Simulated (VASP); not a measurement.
# SnO in VASP: notebook

SnO is run at these levels: PBE+D3(BJ); tasks: single point.

Program: VASP 6.6.1. These are calculated values, not measurements. Logs are shortened: lines on timing, memory, paths and dates and some standing lists are left out, and cuts for length are marked.

### 1 The cell of the first run

The cell holds a slab with vacuum, 4 atoms: a = 3.884 Å, b = 3.884 Å, c = 30.634 Å, α = 90.00°, β = 90.00°, γ = 90.00°.

### 2 Single point, PBE+D3(BJ)

The input, INCAR:

```
SYSTEM = SnO
PREC = Accurate ; ENCUT = 520
EDIFF = 1E-7 ; ISMEAR = 0
SIGMA = 0.02 ; LREAL = .FALSE.
LASPH = .TRUE. ; NELM = 60
ALGO = Normal ; ISIF = 2
LWAVE = .FALSE. ; LCHARG = .FALSE.
LDIPOL = .TRUE. ; IDIPOL = 3
DIPOL = 0.5 0.5 0.500 ; GGA = PE
IVDW = 12 ; NBANDS = 28
```

The input, KPOINTS:

```
Automatic mesh
0
G
  6 6 1
  0 0 0
```

The input, POSCAR:

```
SnO
1.0
    3.8840000000      0.0000054704      0.0000000000
   -0.0000053140      3.8840000000      0.0000000000
    0.0000000000      0.0000000000     30.6344295364
Sn O
2 2
Direct
    0.9998502647      0.9998502647      0.4614166344
    0.4998491665      0.4998491665      0.5385847109
    0.9998512697      0.4998508130      0.5000006564
    0.4998508130      0.9998512697      0.5000006564
```

Potentials or basis: VASP PAW PBE potentials, release 64 (Sn_d, O).

Started as:

```bash
> cat potpaw_PBE.64/Sn_d/POTCAR potpaw_PBE.64/O/POTCAR > POTCAR
> mpirun -np 1 vasp_std > vasp.out
```

OUTCAR:

```text
SYSTEM = SnO
   PREC = Accurate
   ENCUT = 520
   EDIFF = 1E-7
   ISMEAR = 0
   LREAL = .FALSE.
   LASPH = .TRUE.
   NELM = 60
   ISIF = 2
   GGA = PE
   IVDW = 12
 IVDW          = 12

 ion  position               nearest neighbor table
   1  1.000  1.000  0.461-   3 2.27   4 2.27   3 2.27   4 2.27   2 3.62   2 3.62   2 3.62   2 3.62

   2  0.500  0.500  0.539-   4 2.27   3 2.27   4 2.27   3 2.27   1 3.62   1 3.62   1 3.62   1 3.62

   3  1.000  0.500  0.500-   2 2.27   1 2.27   1 2.27   2 2.27
   4  0.500  1.000  0.500-   2 2.27   1 2.27   1 2.27   2 2.27

  LATTYP: Found a simple tetragonal cell.
 ALAT       =     3.8840000000
 C/A-ratio  =     7.8873402514

  Lattice vectors:

 A1 = (   3.8840000000,   0.0000054704,   0.0000000000)
 A2 = (  -0.0000053140,   3.8840000000,   0.0000000000)
 A3 = (   0.0000000000,   0.0000000000,  30.6344295364)

Analysis of symmetry for initial positions (statically):
=====================================================================
 Subroutine PRICEL returns:
 Original cell was already a primitive cell.

 Routine SETGRP: Setting up the symmetry group for a
 simple tetragonal supercell.

 Subroutine GETGRP returns: Found 16 space group operations
 (whereof  2 operations were pure point group operations)
 out of a pool of 16 trial point group operations.

The static configuration has the point symmetry C_1h.
 The point group associated with its full space group is D_4h.

Analysis of symmetry for dynamics (positions and initial velocities):
=====================================================================
 Subroutine PRICEL returns:
 Original cell was already a primitive cell.

 Routine SETGRP: Setting up the symmetry group for a
 simple tetragonal supercell.

 Subroutine GETGRP returns: Found 16 space group operations
 (whereof  2 operations were pure point group operations)
 out of a pool of 16 trial point group operations.

The dynamic configuration has the point symmetry C_1h.
 The point group associated with its full space group is D_4h.

 Subroutine INISYM returns: Found 16 space group operations
 (whereof  2 operations are pure point group operations),
 and found     1 'primitive' translations

----------------------------------------------------------------------------------------

                                     Primitive cell

  volume of cell :     462.1343

  direct lattice vectors                    reciprocal lattice vectors
     3.884000000  0.000005470  0.000000000     0.257466529  0.000000352  0.000000000
    -0.000005314  3.884000000  0.000000000    -0.000000363  0.257466529  0.000000000
     0.000000000  0.000000000 30.634429536     0.000000000  0.000000000  0.032643010

  length of vectors
     3.884000000  3.884000000 30.634429536     0.257466529  0.257466529  0.032643010

  position of ions in fractional coordinates (direct lattice)
     0.999850265  0.999850265  0.461416634
     0.499849166  0.499849166  0.538584711
     0.999851270  0.499850813  0.500000656
     0.499850813  0.999851270  0.500000656

  ion indices of the primitive-cell ions
   primitive index   ion index
                 1           1
                 2           2
                 3           3
                 4           4

----------------------------------------------------------------------------------------

 KPOINTS: Automatic mesh

Automatic generation of k-mesh.
 Grid dimensions read from file:
 generate k-points for:    6    6    1

 Generating k-lattice:

  Cartesian coordinates                     Fractional coordinates (reciprocal lattice)
     0.042911088  0.000000059  0.000000000     0.166666667  0.000000000  0.000000000
    -0.000000060  0.042911088  0.000000000     0.000000000  0.166666667  0.000000000
     0.000000000  0.000000000  0.032643010     0.000000000  0.000000000  1.000000000

  Length of vectors
     0.042911088  0.042911088  0.032643010

  Shift w.r.t. Gamma in fractional coordinates (k-lattice)
     0.000000000  0.000000000  0.000000000

 Subroutine IBZKPT returns following result:
 ===========================================

 Found     10 irreducible k-points:

 Following reciprocal coordinates:
            Coordinates               Weight
  0.000000  0.000000  0.000000      1.000000
  0.166667  0.000000  0.000000      4.000000
  0.333333  0.000000  0.000000      4.000000
  0.500000  0.000000  0.000000      2.000000
  0.166667  0.166667  0.000000      4.000000
  0.333333  0.166667  0.000000      8.000000
  0.500000  0.166667  0.000000      4.000000
  0.333333  0.333333  0.000000      4.000000
  0.500000  0.333333  0.000000      4.000000
  0.500000  0.500000  0.000000      1.000000
   k-points           NKPTS =     10   k-points in BZ     NKDIM =     10   number of bands    NBANDS=     28
   number of dos      NEDOS =    301   number of ions     NIONS =      4
   total plane-waves  NPLWV = 216000
   dimension x,y,z NGX =    30 NGY =   30 NGZ =  240
   dimension x,y,z NGXF=    60 NGYF=   60 NGZF=  480
   ions per type =               2   2
   NGX,Y,Z   is equivalent  to a cutoff of  12.84, 12.84, 13.02 a.u.
   NGXF,Y,Z  is equivalent  to a cutoff of  25.68, 25.68, 26.05 a.u.
 SYSTEM =  SnO
   PREC   = accura    normal or accurate (medium, high low for compatibility)
   ISTART =      0    job   : 0-new  1-cont  2-samecut
   ICHARG =      2    charge: 1-file 2-atom 10-const
   ISPIN  =      1    spin polarized calculation?
   LNONCOLLINEAR =      F non collinear calculations
   LSORBIT =      F    spin-orbit coupling
   LASPH  =      T    aspherical Exc in radial PAW
   ENCUT  =  520.0 eV  38.22 Ry    6.18 a.u.   7.22  7.22 56.96*2*pi/ulx,y,z
   NELM   =     60;   NELMIN=  2; NELMDL= -5     # of ELM steps
   EDIFF  = 0.1E-06   stopping-criterion for ELM
   LREAL  =      F    real-space projection
   EDIFFG = 0.1E-05   stopping-criterion for IOM
   NSW    =      0    number of steps for IOM
   IBRION =     -1    ionic relax: 0-MD 1-quasi-New 2-CG
   NFREE  =      0    steps in history (QN), initial steepest desc. (CG)
   ISIF   =      2    stress and relaxation
   ISYM   =      2    0-nonsym 1-usesym 2-fastsym
   POTIM  = 0.5000    time-step for ionic-motion
   TEBEG  =    0.0;   TEEND  =   0.0 temperature during run
   PSTRESS=    0.0 pullay stress
   NELECT =      40.0000    total number of electrons
   NUPDOWN=      -1.0000    fix difference up-down
   EMIN   =  10.00;   EMAX   =-10.00  energy-range for DOS
   EFERMI =   0.00;   METHOD = LEGACY
   ISMEAR =     0;   SIGMA  =   0.02  broadening in eV -4-tet -1-fermi 0-gaus
   EFERMI_NEDOS =   21; number of points for ismear=-14 and -15
   IALGO  =     38    algorithm
   IMIX   =      4    mixing-type and parameters
     AMIX     =   0.40;   BMIX     =  1.00
     AMIX_MAG =   1.60;   BMIX_MAG =  1.00
  volume/ion in A,a.u.               =     115.53       779.66
  Fermi-wavevector in a.u.,A,eV,Ry     =   0.724167  1.368477  7.135139  0.524418
  Thomas-Fermi vector in A             =   1.814568
   LORBIT       =      0    0 simple, 1 ext, 2 COOP (PROOUT), +10 PAW based schemes
   GGA     = PE    functional components
   LHFCALC =     F    Hartree Fock is set to
   AEXX    =    0.0000 exact exchange contribution
   IVDW    =    12    specifies the selected vdW correction
   LEPSILON=     F    determine dielectric tensor
   LRPA    =     F    only Hartree local field effects (RPA)
 non-spin polarized calculation
 Gauss-broadening in eV      SIGMA  =   0.02
  energy-cutoff  :      520.00
  volume of cell :      462.13
 maximum number of plane-waves:     12490
 NGX is ok and might be reduce to    30

 dipolmoment           0.000000      0.000000     -0.000000 electrons x Angstroem

 number of electron      39.9999988 magnetization

 dipolmoment           0.000000      0.000000      0.000005 electrons x Angstroem

 Free energy of the ion-electron system (eV)
  ---------------------------------------------------
  ext. energy  EPLUGINS =         0.00000000
  ---------------------------------------------------
  free energy    TOTEN  =       -22.57647816 eV

  energy without entropy =      -22.57647816  energy(sigma->0) =      -22.57647816

 E-fermi :  -3.4459     XC(G=0):  -2.0531

 val. band max:       -3.5830570198   @ k =   0.1667   0.1667   0.0000
 cond. band min:      -0.6642746433   @ k =   0.0000   0.0000   0.0000
 fundamental gap:      2.9187823764
 Fermi energy:        -3.4458577446

 k-point     1 :       0.0000    0.0000    0.0000
  band No.  band energies     occupation
      1     -24.1342      2.00000
      2     -23.8254      2.00000
      3     -23.7973      2.00000
      4     -23.7973      2.00000
      5     -23.7870      2.00000
      6     -23.7598      2.00000
[... 20 lines left out ...]
     27       1.8938      0.00000
     28       2.1804      0.00000

 k-point     2 :       0.1667    0.0000    0.0000
  band No.  band energies     occupation
      1     -24.1221      2.00000
      2     -23.8294      2.00000
      3     -23.7999      2.00000
      4     -23.7955      2.00000
      5     -23.7918      2.00000
      6     -23.7836      2.00000
[... 20 lines left out ...]
     27       2.2073      0.00000
     28       2.3141      0.00000

 k-point     3 :       0.3333    0.0000    0.0000
  band No.  band energies     occupation
      1     -24.0883      2.00000
      2     -23.9291      2.00000
      3     -23.8050      2.00000
      4     -23.8012      2.00000
      5     -23.7894      2.00000
      6     -23.7853      2.00000
[... 182 lines left out ...]
      3     -23.8005      2.00000
      4     -23.8003      2.00000
      5     -23.7776      2.00000
      6     -23.7774      2.00000
[... 20 lines left out ...]
     27       3.8918      0.00000
     28       3.8919      0.00000

 k-point    10 :       0.5000    0.5000    0.0000
  band No.  band energies     occupation
      1     -24.0688      2.00000
      2     -24.0688      2.00000
      3     -23.8023      2.00000
      4     -23.8021      2.00000
      5     -23.7689      2.00000
      6     -23.7687      2.00000
[... 20 lines left out ...]
     27       3.6375      0.00000
     28       3.6376      0.00000

------------------------ aborting loop because EDIFF is reached ----------------------------------------

 vacuum level on the upper side and lower side of the slab       (xc-potential included)        -0.006        -0.006

 Edisp (eV)   -0.52981

 E8    (eV) :    -0.2397

  FORCE on cell =-STRESS in cart. coord.  units (eV):
  Direction    XX          YY          ZZ          XY          YZ          ZX
  --------------------------------------------------------------------------------------
  -------------------------------------------------------------------------------------
  Total      -1.43379    -1.43379    -0.70121    -0.00000    -0.00000    -0.00000
  in kB      -4.97081    -4.97081    -2.43102    -0.00000    -0.00000    -0.00000
  external pressure =       -4.12 kB  Pullay stress =        0.00 kB

 VOLUME and BASIS-vectors are now :
 -----------------------------------------------------------------------------
  energy-cutoff  :      520.00
  volume of cell :      462.13
      direct lattice vectors                 reciprocal lattice vectors
     3.884000000  0.000005470  0.000000000     0.257466529  0.000000352  0.000000000
    -0.000005314  3.884000000  0.000000000    -0.000000363  0.257466529  0.000000000
     0.000000000  0.000000000 30.634429536     0.000000000  0.000000000  0.032643010

 POSITION                                       TOTAL-FORCE (eV/Angst)
 -----------------------------------------------------------------------------------
      3.88341      3.88342     14.13524         0.000000      0.000000      0.269402
      1.94141      1.94142     16.49924         0.000000      0.000000     -0.269402
      3.88342      1.94143     15.31723        -0.000000     -0.000000     -0.000000
      1.94142      3.88343     15.31723         0.000000     -0.000000     -0.000000
 -----------------------------------------------------------------------------------
    total drift:                               -0.004669     -0.004669     -0.007689

  FREE ENERGIE OF THE ION-ELECTRON SYSTEM (eV)
  ---------------------------------------------------
  free  energy   TOTEN  =       -23.1062885771 eV

  energy  without entropy=      -23.1062885771  energy(sigma->0) =      -23.10628858

 vacuum level on the upper side and lower side of the slab         1.707         1.704
```

Wall time 2.2 min (1 thread of Intel Xeon 6975P-C (Granite Rapids), shared host); peak memory 0.54 GiB.

What came out:

| Item | Value |
| --- | --- |
| Free energy | -23.1063 eV |
| Largest force | 0.269 eV/Å |
| Band gap on the k mesh | 2.92 eV (least direct gap 2.94 eV) |
| Dispersion energy per atom | -0.132 eV |

Forces in eV/Å, atoms in the order of the input:
```
Sn   0.000  0.000  0.269
Sn   0.000  0.000 -0.269
O    0.000  0.000  0.000
O    0.000  0.000  0.000
```

Caveat: spin-orbit coupling is left out, which moves the levels of the heavy elements.

### 3 Single point, PBE+D3(BJ)

This run uses another cell than the first one.

The input, INCAR:

```
SYSTEM = SnO
  ALGO = Normal
  DIPOL = 0.5 0.5 0.500
  EDIFF = 1E-6
  ENCUT = 520
  GGA = PE
  IDIPOL = 3
  ISIF = 2
  ISMEAR = 0
  IVDW = 12
  LASPH = .TRUE.
  LCHARG = .FALSE.
  LDIPOL = .TRUE.
  LREAL = .FALSE.
  LWAVE = .FALSE.
  NBANDS = 28
  NELM = 60
  PREC = Accurate
  SIGMA = 0.02
```

The input, KPOINTS:

```
k-points
0
G
  6 6 1
  0 0 0
```

The input, POSCAR:

```
SnO
1.0
    3.9480000000      0.0000055606      0.0000000000
   -0.0000054016      3.9480000000      0.0000000000
    0.0000000000      0.0000000000     30.6344295364
Sn O
2 2
Direct
    0.9998502647      0.9998502647      0.4639301462
    0.4998491665      0.4998491665      0.5360711991
    0.9998512697      0.4998508130      0.5000006574
    0.4998508130      0.9998512697      0.5000006574
```

Potentials or basis: VASP PAW PBE potentials, release 64 (Sn_d, O).

Started as:

```bash
> cat potpaw_PBE.64/Sn_d/POTCAR potpaw_PBE.64/O/POTCAR > POTCAR
> mpirun -np 1 vasp_std > vasp.out
```

OUTCAR:

```text
SYSTEM = SnO
   EDIFF = 1E-6
   ENCUT = 520
   GGA = PE
   ISIF = 2
   ISMEAR = 0
   IVDW = 12
   LASPH = .TRUE.
   LREAL = .FALSE.
   NELM = 60
   PREC = Accurate
 IVDW          = 12

 ion  position               nearest neighbor table
   1  1.000  1.000  0.464-   3 2.26   4 2.26   3 2.26   4 2.26   2 3.56   2 3.56   2 3.56   2 3.56

   2  0.500  0.500  0.536-   4 2.26   3 2.26   4 2.26   3 2.26   1 3.56   1 3.56   1 3.56   1 3.56

   3  1.000  0.500  0.500-   2 2.26   1 2.26   1 2.26   2 2.26
   4  0.500  1.000  0.500-   2 2.26   1 2.26   1 2.26   2 2.26

  LATTYP: Found a simple tetragonal cell.
 ALAT       =     3.9480000000
 C/A-ratio  =     7.7594806323

  Lattice vectors:

 A1 = (   3.9480000000,   0.0000055606,   0.0000000000)
 A2 = (  -0.0000054016,   3.9480000000,   0.0000000000)
 A3 = (   0.0000000000,   0.0000000000,  30.6344295364)

Analysis of symmetry for initial positions (statically):
=====================================================================
 Subroutine PRICEL returns:
 Original cell was already a primitive cell.

 Routine SETGRP: Setting up the symmetry group for a
 simple tetragonal supercell.

 Subroutine GETGRP returns: Found 16 space group operations
 (whereof  2 operations were pure point group operations)
 out of a pool of 16 trial point group operations.

The static configuration has the point symmetry C_1h.
 The point group associated with its full space group is D_4h.

Analysis of symmetry for dynamics (positions and initial velocities):
=====================================================================
 Subroutine PRICEL returns:
 Original cell was already a primitive cell.

 Routine SETGRP: Setting up the symmetry group for a
 simple tetragonal supercell.

 Subroutine GETGRP returns: Found 16 space group operations
 (whereof  2 operations were pure point group operations)
 out of a pool of 16 trial point group operations.

[... 115 lines left out ...]
   GGA     = PE    functional components
   LHFCALC =     F    Hartree Fock is set to
   AEXX    =    0.0000 exact exchange contribution
   IVDW    =    12    specifies the selected vdW correction
   LEPSILON=     F    determine dielectric tensor
   LRPA    =     F    only Hartree local field effects (RPA)
 non-spin polarized calculation
 Gauss-broadening in eV      SIGMA  =   0.02
  energy-cutoff  :      520.00
  volume of cell :      477.49
 maximum number of plane-waves:     12945
 NGX is ok and might be reduce to    30

 dipolmoment           0.000000      0.000000     -0.000000 electrons x Angstroem

 number of electron      39.9999996 magnetization

 dipolmoment           0.000000      0.000000      0.000005 electrons x Angstroem

 Free energy of the ion-electron system (eV)
  ---------------------------------------------------
  ext. energy  EPLUGINS =         0.00000000
  ---------------------------------------------------
  free energy    TOTEN  =       -22.51937122 eV

  energy without entropy =      -22.51937122  energy(sigma->0) =      -22.51937122

 E-fermi :  -3.3518     XC(G=0):  -2.0061

 val. band max:       -3.5185828565   @ k =   0.1667  -0.0000   0.0000
 cond. band min:      -1.1014216072   @ k =   0.0000   0.0000   0.0000
 fundamental gap:      2.4171612493
 Fermi energy:        -3.3517582580

 k-point     1 :       0.0000    0.0000    0.0000
  band No.  band energies     occupation
      1     -24.2880      2.00000
      2     -23.9133      2.00000
      3     -23.9133      2.00000
      4     -23.9056      2.00000
      5     -23.8835      2.00000
      6     -23.8772      2.00000
[... 299 lines left out ...]
     27       3.4347      0.00000
     28       3.4347      0.00000

------------------------ aborting loop because EDIFF is reached ----------------------------------------

 vacuum level on the upper side and lower side of the slab       (xc-potential included)        -0.006        -0.006

 Edisp (eV)   -0.51748

 E8    (eV) :    -0.2343

  FORCE on cell =-STRESS in cart. coord.  units (eV):
  Direction    XX          YY          ZZ          XY          YZ          ZX
  --------------------------------------------------------------------------------------
  -------------------------------------------------------------------------------------
  Total      -1.13739    -1.13739     1.30296    -0.00000     0.00000     0.00000
  in kB      -3.81641    -3.81641     4.37199    -0.00000     0.00000     0.00000
  external pressure =       -1.09 kB  Pullay stress =        0.00 kB

 VOLUME and BASIS-vectors are now :
 -----------------------------------------------------------------------------
  energy-cutoff  :      520.00
  volume of cell :      477.49
      direct lattice vectors                 reciprocal lattice vectors
     3.948000000  0.000005561  0.000000000     0.253292806  0.000000347  0.000000000
    -0.000005402  3.948000000  0.000000000    -0.000000357  0.253292806  0.000000000
     0.000000000  0.000000000 30.634429536     0.000000000  0.000000000  0.032643010

 POSITION                                       TOTAL-FORCE (eV/Angst)
 -----------------------------------------------------------------------------------
      3.94740      3.94741     14.21224        -0.000000     -0.000000     -0.619919
      1.97340      1.97341     16.42224         0.000000     -0.000000      0.619919
      3.94741      1.97342     15.31723         0.000000      0.000000     -0.000000
      1.97341      3.94742     15.31723        -0.000000      0.000000     -0.000000
 -----------------------------------------------------------------------------------
    total drift:                               -0.004726     -0.004726     -0.007765

  FREE ENERGIE OF THE ION-ELECTRON SYSTEM (eV)
  ---------------------------------------------------
  free  energy   TOTEN  =       -23.0368523193 eV

  energy  without entropy=      -23.0368523193  energy(sigma->0) =      -23.03685232

 vacuum level on the upper side and lower side of the slab         1.669         1.669
```

Wall time 2.1 min (1 thread of Intel Xeon 6975P-C (Granite Rapids), shared host); peak memory 0.53 GiB.

What came out:

| Item | Value |
| --- | --- |
| Free energy | -23.0369 eV |
| Largest force | 0.620 eV/Å |
| Band gap on the k mesh | 2.42 eV (least direct gap 2.44 eV) |
| Dispersion energy per atom | -0.129 eV |

Forces in eV/Å, atoms in the order of the input:
```
Sn   0.000  0.000 -0.620
Sn   0.000  0.000  0.620
O    0.000  0.000  0.000
O    0.000  0.000  0.000
```

Caveat: spin-orbit coupling is left out, which moves the levels of the heavy elements.
